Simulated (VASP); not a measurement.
# PtBr (P4/mmm) in VASP: single point with PBE

Aim: the single point of PtBr with PBE.

Everything below comes from runs of VASP 6.6.1. Logs are shortened: lines on timing, memory, paths and dates and some standing lists are left out, and cuts for length are marked.

## Step 1: The cell of the first run

It takes space group P4/mmm (No. 123, tetragonal). The conventional cell has a = 3.296 Å, b = 3.296 Å, c = 4.321 Å, α = 90.00°, β = 90.00°, γ = 90.00°. Within 4.4 Å of Pt (site symmetry 4/mmm) lie 8 Br at 3.18 Å and 6 Pt at 3.30 to 4.32 Å. Within 4.4 Å of Br (site symmetry 4/mmm) lie 8 Pt at 3.18 Å and 6 Br at 3.30 to 4.32 Å.

## Step 2: Single point, PBE, collinear spin

File INCAR:

```
PREC = Accurate
ENCUT = 500
EDIFF = 1E-6
ISMEAR = 0
SIGMA = 0.1
LREAL = F
LASPH = T
NELM = 200
ALGO = Normal
ISIF = 2
LWAVE = F
LCHARG = T
ISPIN = 2
MAGMOM = 1 0
LORBIT = 11
LMAXMIX = 4
GGA = PE
LELF = T
LVHAR = T
NBANDS = 20
GGA_COMPAT = F
```

File KPOINTS:

```
regular mesh
0
Gamma
  6 6 4
```

File POSCAR:

```
PtBr
1.0
    3.2964932261      0.0000000000      0.0000000000
    0.0000000000      3.2964932261      0.0000000000
    0.0000000000      0.0000000000      4.3207607642
Pt Br
1 1
Direct
    0.5000000000      0.5000000000      0.5000000000
    0.0000000000      0.0000000000      0.0000000000
```

Potentials or basis: VASP PAW PBE potentials, release 64 (Pt, Br).

Launch:

```console
$ cat potpaw_PBE.64/Pt/POTCAR potpaw_PBE.64/Br/POTCAR > POTCAR
$ mpirun -np 1 vasp_std > vasp.out
```

OUTCAR:

```text
PREC = Accurate
   ENCUT = 500
   EDIFF = 1E-6
   ISMEAR = 0
   LREAL = F
   LASPH = T
   NELM = 200
   ISIF = 2
   ISPIN = 2
   LORBIT = 11
   GGA = PE

 ion  position               nearest neighbor table
   1  0.500  0.500  0.500-
   2  0.000  0.000  0.000-

  LATTYP: Found a simple tetragonal cell.
 ALAT       =     3.2964932261
 C/A-ratio  =     1.3107142857

  Lattice vectors:

 A1 = (   3.2964932261,   0.0000000000,   0.0000000000)
 A2 = (   0.0000000000,   3.2964932261,   0.0000000000)
 A3 = (   0.0000000000,   0.0000000000,   4.3207607642)

Analysis of symmetry for initial positions (statically):
=====================================================================
 Subroutine PRICEL returns:
 Original cell was already a primitive cell.

 Routine SETGRP: Setting up the symmetry group for a
 simple tetragonal supercell.

 Subroutine GETGRP returns: Found 16 space group operations
 (whereof 16 operations were pure point group operations)
 out of a pool of 16 trial point group operations.

The static configuration has the point symmetry D_4h.

Analysis of symmetry for dynamics (positions and initial velocities):
=====================================================================
 Subroutine PRICEL returns:
 Original cell was already a primitive cell.

 Routine SETGRP: Setting up the symmetry group for a
 simple tetragonal supercell.

 Subroutine GETGRP returns: Found 16 space group operations
 (whereof 16 operations were pure point group operations)
 out of a pool of 16 trial point group operations.

The dynamic configuration has the point symmetry D_4h.

Analysis of structural, dynamic, and magnetic symmetry:
=====================================================================
 Subroutine PRICEL returns:
 Original cell was already a primitive cell.

 Routine SETGRP: Setting up the symmetry group for a
 simple tetragonal supercell.

 Subroutine GETGRP returns: Found 16 space group operations
 (whereof 16 operations were pure point group operations)
 out of a pool of 16 trial point group operations.

The overall configuration has the point symmetry D_4h.

 Subroutine INISYM returns: Found 16 space group operations
 (whereof 16 operations are pure point group operations),
 and found     1 'primitive' translations

----------------------------------------------------------------------------------------

                                     Primitive cell

  volume of cell :      46.9531

  direct lattice vectors                    reciprocal lattice vectors
     3.296493226  0.000000000  0.000000000     0.303352663  0.000000000  0.000000000
     0.000000000  3.296493226  0.000000000     0.000000000  0.303352663  0.000000000
     0.000000000  0.000000000  4.320760764     0.000000000  0.000000000  0.231440724

  length of vectors
     3.296493226  3.296493226  4.320760764     0.303352663  0.303352663  0.231440724

  position of ions in fractional coordinates (direct lattice)
     0.500000000  0.500000000  0.500000000
     0.000000000  0.000000000  0.000000000

  ion indices of the primitive-cell ions
   primitive index   ion index
                 1           1
                 2           2

----------------------------------------------------------------------------------------

 KPOINTS: regular mesh

Automatic generation of k-mesh.
 Grid dimensions read from file:
 generate k-points for:    6    6    4

 Generating k-lattice:

  Cartesian coordinates                     Fractional coordinates (reciprocal lattice)
     0.050558777  0.000000000  0.000000000     0.166666667  0.000000000  0.000000000
     0.000000000  0.050558777  0.000000000     0.000000000  0.166666667  0.000000000
     0.000000000  0.000000000  0.057860181     0.000000000  0.000000000  0.250000000

  Length of vectors
     0.050558777  0.050558777  0.057860181

  Shift w.r.t. Gamma in fractional coordinates (k-lattice)
     0.000000000  0.000000000  0.000000000

 Subroutine IBZKPT returns following result:
 ===========================================

 Found     30 irreducible k-points:

 Following reciprocal coordinates:
            Coordinates               Weight
  0.000000  0.000000  0.000000      1.000000
  0.166667  0.000000  0.000000      4.000000
  0.333333  0.000000  0.000000      4.000000
  0.500000  0.000000  0.000000      2.000000
  0.166667  0.166667  0.000000      4.000000
  0.333333  0.166667  0.000000      8.000000
[... 16 lines left out ...]
  0.333333  0.000000  0.500000      4.000000
  0.500000  0.000000  0.500000      2.000000
 [... further k-points ...]
   k-points           NKPTS =     30   k-points in BZ     NKDIM =     30   number of bands    NBANDS=     20
   number of dos      NEDOS =    301   number of ions     NIONS =      2
   total plane-waves  NPLWV =  18432
   dimension x,y,z NGX =    24 NGY =   24 NGZ =   32
   dimension x,y,z NGXF=    48 NGYF=   48 NGZF=   64
   ions per type =               1   1
   NGX,Y,Z   is equivalent  to a cutoff of  12.10, 12.10, 12.31 a.u.
   NGXF,Y,Z  is equivalent  to a cutoff of  24.21, 24.21, 24.62 a.u.
 SYSTEM =  unknown system
   PREC   = accura    normal or accurate (medium, high low for compatibility)
   ISTART =      0    job   : 0-new  1-cont  2-samecut
   ICHARG =      2    charge: 1-file 2-atom 10-const
   ISPIN  =      2    spin polarized calculation?
   LNONCOLLINEAR =      F non collinear calculations
   LSORBIT =      F    spin-orbit coupling
   LASPH  =      T    aspherical Exc in radial PAW
   ENCUT  =  500.0 eV  36.75 Ry    6.06 a.u.   6.01  6.01  7.88*2*pi/ulx,y,z
   NELM   =    200;   NELMIN=  2; NELMDL= -5     # of ELM steps
   EDIFF  = 0.1E-05   stopping-criterion for ELM
   LREAL  =      F    real-space projection
   EDIFFG = 0.1E-04   stopping-criterion for IOM
   NSW    =      0    number of steps for IOM
   IBRION =     -1    ionic relax: 0-MD 1-quasi-New 2-CG
   NFREE  =      0    steps in history (QN), initial steepest desc. (CG)
   ISIF   =      2    stress and relaxation
   ISYM   =      2    0-nonsym 1-usesym 2-fastsym
   POTIM  = 0.5000    time-step for ionic-motion
   TEBEG  =    0.0;   TEEND  =   0.0 temperature during run
   PSTRESS=    0.0 pullay stress
   NELECT =      17.0000    total number of electrons
   NUPDOWN=      -1.0000    fix difference up-down
   EMIN   =  10.00;   EMAX   =-10.00  energy-range for DOS
   EFERMI =   0.00;   METHOD = LEGACY
   ISMEAR =     0;   SIGMA  =   0.10  broadening in eV -4-tet -1-fermi 0-gaus
   EFERMI_NEDOS =   21; number of points for ismear=-14 and -15
   IALGO  =     38    algorithm
   IMIX   =      4    mixing-type and parameters
     AMIX     =   0.40;   BMIX     =  1.00
     AMIX_MAG =   1.60;   BMIX_MAG =  1.00
  volume/ion in A,a.u.               =      23.48       158.43
  Fermi-wavevector in a.u.,A,eV,Ry     =   1.166818  2.204965 18.523830  1.361463
  Thomas-Fermi vector in A             =   2.303326
   LORBIT       =     11    0 simple, 1 ext, 2 COOP (PROOUT), +10 PAW based schemes
   GGA     = PE    functional components
   LHFCALC =     F    Hartree Fock is set to
   AEXX    =    0.0000 exact exchange contribution
   IVDW    =     0    specifies the selected vdW correction
   LEPSILON=     F    determine dielectric tensor
   LRPA    =     F    only Hartree local field effects (RPA)
 spin polarized calculation
 Gauss-broadening in eV      SIGMA  =   0.10
  energy-cutoff  :      500.00
  volume of cell :       46.95
 maximum number of plane-waves:      1216
   NGX = 13   NGY = 13   NGZ = 15

 number of electron      16.9999999 magnetization       0.7211678

 Free energy of the ion-electron system (eV)
  ---------------------------------------------------
  ext. energy  EPLUGINS =         0.00000000
  ---------------------------------------------------
  free energy    TOTEN  =        -5.54667145 eV

  energy without entropy =       -5.53171953  energy(sigma->0) =       -5.53919549

 E-fermi :   4.1912     XC(G=0): -10.3875

 val. band max:        4.1698773221   @ k =   0.5000   0.5000   0.5000
 cond. band min:       4.2147256246   @ k =   0.5000   0.1667   0.2500
 fundamental gap:      0.0448483025
 Fermi energy:         4.1911928017

 spin component 1

 k-point     1 :       0.0000    0.0000    0.0000
  band No.  band energies     occupation
      1     -11.5922      1.00000
      2       0.5352      1.00000
      3       1.1437      1.00000
      4       1.6365      1.00000
      5       2.8201      1.00000
      6       2.8201      1.00000
[... 12 lines left out ...]
     19      21.6037      0.00000
     20      21.8321      0.00000
[... 507 lines left out ...]
 k-point    24 :       0.5000    0.0000    0.5000
  band No.  band energies     occupation
      1     -10.8738      1.00000
      2      -0.8084      1.00000
      3       0.1988      1.00000
      4       1.4690      1.00000
      5       2.5593      1.00000
      6       2.8717      1.00000
[... 12 lines left out ...]
     19      19.5613      0.00000
     20      19.8999      0.00000

 [... further k-points ...]

 spin component 2

 k-point     1 :       0.0000    0.0000    0.0000
  band No.  band energies     occupation
      1     -11.3720      1.00000
      2       0.7047      1.00000
      3       1.2546      1.00000
      4       1.8455      1.00000
      5       3.0583      1.00000
      6       3.0583      1.00000
[... 12 lines left out ...]
     19      21.8002      0.00000
     20      21.9189      0.00000
[... 507 lines left out ...]
 k-point    24 :       0.5000    0.0000    0.5000
  band No.  band energies     occupation
      1     -10.6388      1.00000
      2      -0.6347      1.00000
      3       0.3454      1.00000
      4       1.6288      1.00000
      5       2.9200      1.00000
      6       3.1709      1.00000
[... 12 lines left out ...]
     19      19.5969      0.00000
     20      20.0544      0.00000

 [... further k-points ...]

------------------------ aborting loop because EDIFF is reached ----------------------------------------

  FORCE on cell =-STRESS in cart. coord.  units (eV):
  Direction    XX          YY          ZZ          XY          YZ          ZX
  --------------------------------------------------------------------------------------
  -------------------------------------------------------------------------------------
  Total       -2.7140987     -2.7140987     -3.6190413      0.0000000      0.0000000      0.0000000
  in kB      -92.6129312    -92.6129312   -123.4921983      0.0000000      0.0000000      0.0000000
  external PRESSURE =    -102.9060202 kB  Pullay stress =       0.0000000 kB

 VOLUME and BASIS-vectors are now :
 -----------------------------------------------------------------------------
  energy-cutoff  :      500.00
  volume of cell :       46.95
      direct lattice vectors                 reciprocal lattice vectors
     3.296493226  0.000000000  0.000000000     0.303352663  0.000000000  0.000000000
     0.000000000  3.296493226  0.000000000     0.000000000  0.303352663  0.000000000
     0.000000000  0.000000000  4.320760764     0.000000000  0.000000000  0.231440724

 POSITION                                       TOTAL-FORCE (eV/Angst)
 -----------------------------------------------------------------------------------
      1.64825      1.64825      2.16038         0.000000      0.000000      0.000000
      0.00000      0.00000      0.00000         0.000000      0.000000      0.000000
 -----------------------------------------------------------------------------------
    total drift:                                0.000000      0.000000     -0.000000

  FREE ENERGIE OF THE ION-ELECTRON SYSTEM (eV)
  ---------------------------------------------------
  free  energy   TOTEN  =        -5.5466714477 eV

  energy  without entropy=       -5.5317195254  energy(sigma->0) =       -5.53919549

 total charge

# of ion       s       p       d       tot
------------------------------------------
    1        0.367   0.154   8.150   8.671
    2        1.650   3.003   0.034   4.686
--------------------------------------------------
tot          2.017   3.156   8.184  13.357

 magnetization (x)

# of ion       s       p       d       tot
------------------------------------------
    1       -0.003  -0.002   0.481   0.475
    2        0.008   0.209  -0.000   0.217
--------------------------------------------------
tot          0.004   0.207   0.481   0.692
```

Run time: 26 s. Hardware: 1 thread of Intel Xeon (Emerald Rapids), shared host; peak memory 0.19 GiB.

What came out:

```
Free energy                                           : -5.5467 eV
Pressure                                              : -10.3 GPa
Net moment                                            : 0.72 μB per cell
Site moments                                          : Pt +0.47; Br +0.22 μB
Valence electrons inside the program's atomic spheres : Pt 8.67; Br 4.69
```

Caveat: the k points lie up to 0.36 Å⁻¹ apart; spin-orbit coupling is left out, which moves the levels of the heavy elements.
